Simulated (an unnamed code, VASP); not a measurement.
**Two plane-wave programs on B3Ru**

```
B Ru
1.0
     0.00000    2.55393    2.55393
     2.55393    0.00000    2.55393
     2.55393    2.55393    0.00000
B Ru
3 1
Direct
  0.25000 0.25000 0.25000
  0.75000 0.75000 0.75000
  0.50000 0.50000 0.50000
  0.00000 0.00000 0.00000
```

Change from the starting cell: species swapped into the V3Mo type (Fm-3m, No. 225).

Alike in both runs: task relaxation of cell and atoms; functional PBE; k mesh 16 × 16 × 16; occupations gaussian, width 0.1 eV; no spin polarisation.

|  | VASP | unnamed code |
| --- | --- | --- |
| version | VASP 6.6.1 | unnamed code |
| potentials or method | VASP PAW PBE potentials, release 64 (B, Ru_pv) | scalar-relativistic, plane waves, PAW |
| plane-wave cutoff (eV) | 500 | 420 |
| valence electrons in the cell | 23 | 25 |

```csv
,VASP,unnamed code,unnamed code less VASP
"gap on the k mesh at the Fermi level, each at its own relaxed structure (eV)",none,none,-
relaxed volume (Å³/atom),8.32,8.32,-0.001
relaxed length of the cell vector where the two differ most in proportion (Å),3.610,3.610,-0.0001
```

A gap of «none» marks a metal or a gap that the smearing closes. VASP's potentials hold 23 valence electrons a cell and the unnamed code's 25, so a difference there can come from the potentials and not from the codes.

Time and hardware:

- unnamed code: 18 s of wall time on 1 thread of an Arm Neoverse V1, started by `dft run input.yaml --threads 1 --pin off --max-ram 2560MiB --backend cpu --events-out ev --progress --plain --runs-dir out`.

Each run was timed once on a host shared with other jobs, which can slow it. The unnamed code's time covers its whole relaxation, of 4 steps. The unnamed code was a development build. These times show the scale of the cost.
